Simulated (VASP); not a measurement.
The system is AlN.

```
Al N
1.0
     3.11076    0.00000    0.00000
    -1.55538    2.69400    0.00000
     0.00000    0.00000    4.97877
Al N
2 2
Cartesian
  0.0000 1.7960 0.0078
  1.5554 0.8980 2.4972
  0.0000 1.7960 1.9090
  1.5554 0.8980 4.3984
```

Base run:

* Program: VASP 6.6.1
* Functional: PBEsol
* Dispersion: D3(BJ)
* Potentials or basis: VASP PAW PBE potentials, release 64 (Al, N)
* Cutoff: 600 eV
* k mesh: 8 × 8 × 6
* Occupations: gaussian, width 0.05 eV
* Spin: no spin polarisation

Its results: band gap on the k mesh 4.14 eV; pressure -3.1 GPa; largest force 0.010 eV/Å.

Task: The run is repeated on the same cell with these changes: functional from PBEsol to PBE; dispersion from D3(BJ) to D4. What comes out?

Result: Band gap on the k mesh 4.21 eV; pressure -1.0 GPa; largest force 0.006 eV/Å.

Several settings changed at once.

Caveats: the cell stands under tension (at least some runs); the PAW data sets were made with another functional, which shifts forces and pressure a little (at least some runs).

A k mesh can miss the band edges.

Wall time of the runs with 4 atoms in the input: PBEsol+D3(BJ) single point, 48 s; PBE+D4 single point, 61 s. They ran on one MPI rank of Intel Xeon 8259CL. Launch command: `mpirun -np 1 vasp_std > vasp.out`. This isn't a like-for-like benchmark. The hosts were shared with other jobs, which can slow a run.
